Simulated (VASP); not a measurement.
Set up this calculation in VASP 6.6.1, as the native input.

```yaml
Task: single point
Functional: r2SCAN
Potentials_or_basis: VASP PAW PBE potentials, release 64 (Pt, Se)
Cutoff: 520 eV
k_mesh: 12 × 12 × 1
Occupations: gaussian, width 0.01 eV
Spin: non-collinear spin, zero start, spin-orbit coupling
Starting_moments: "[[0.0, 0.0, 0.0], [0.0, 0.0, 0.0], [0.0, 0.0, 0.0]] μB"
Dipole_correction: yes
Further_INCAR_settings: ALGO = Normal; EDIFF = 1e-06; NBANDS = 35
```

PtSe2, a slab with vacuum:

```
CELL_PARAMETERS angstrom
3.70279 0.00000 0.00000
-1.85139 3.20671 0.00000
0.00000 0.00000 30.06206
ATOMIC_POSITIONS crystal
Pt 0.00000 0.00000 0.29938
Se 0.33333 0.66667 0.34324
Se 0.66667 0.33333 0.25553
```

The input as run:

POSCAR

```
PtSe2
1.0
    3.7027871645      0.0000000000      0.0000000000
   -1.8513935822      3.2067077492      0.0000000000
    0.0000000000      0.0000000000     30.0620632936
Pt Se
1 2
Direct
    0.0000000000      0.0000000000      0.2993806484
    0.3333333333      0.6666666667      0.3432359925
    0.6666666667      0.3333333333      0.2555253042
```

INCAR.step1

```
SYSTEM = PtSe2
  PREC = Accurate
  ENCUT = 520
  ISMEAR = 0
  SIGMA = 0.01
  LREAL = .FALSE.
  LASPH = .TRUE.
  NELM = 150
  MAGMOM = 0 0 0 0 0 0 0 0 0
  LSORBIT = .TRUE.
  GGA_COMPAT = .FALSE.
  LMAXMIX = 4
  LDIPOL = .TRUE.
  IDIPOL = 3
  DIPOL = 0.5 0.5 0.299
  NBANDS = 35
  GGA = PE
  ALGO = Normal
  EDIFF = 1E-4
  LWAVE = .TRUE.
  LCHARG = .FALSE.
```

INCAR.step2

```
SYSTEM = PtSe2
  PREC = Accurate
  ENCUT = 520
  EDIFF = 1E-6
  ISMEAR = 0
  SIGMA = 0.01
  LREAL = .FALSE.
  LASPH = .TRUE.
  NELM = 150
  ALGO = Normal
  ISIF = 2
  LWAVE = .FALSE.
  LCHARG = .TRUE.
  MAGMOM = 0 0 0 0 0 0 0 0 0
  LORBIT = 11
  LSORBIT = .TRUE.
  GGA_COMPAT = .FALSE.
  LORBMOM = .TRUE.
  LMAXMIX = 4
  LDIPOL = .TRUE.
  IDIPOL = 3
  DIPOL = 0.5 0.5 0.299
  METAGGA = R2SCAN
  LMIXTAU = .TRUE.
  LVHAR = .TRUE.
  LVACPOTAV = .TRUE.
  NBANDS = 35
  ISTART = 1
```

KPOINTS

```
regular mesh
0
G
  12 12 1
  0 0 0
```

Potentials or basis: VASP PAW PBE potentials, release 64 (Pt, Se).

Run with:

```console
$ cat potpaw_PBE.64/Pt/POTCAR potpaw_PBE.64/Se/POTCAR > POTCAR
$ cp INCAR.step1 INCAR
$ mpirun -np 1 vasp_ncl > vasp.out
$ cp INCAR.step2 INCAR
$ mpirun -np 1 vasp_ncl > vasp.out
```

It gave:

```json
{"Largest force": "0.037 eV/Å", "Net moment": "0.00 μB per cell", "Valence electrons inside the program's atomic spheres": "Pt 9.35; Se 3.83"}
```

Caveat: the PAW data sets were made with another functional, which shifts forces and pressure a little.

Run time: 2.4 h on 1 thread of Oxide Virtual Turin-like Processor, on a shared host, peak memory 1.6 GiB.
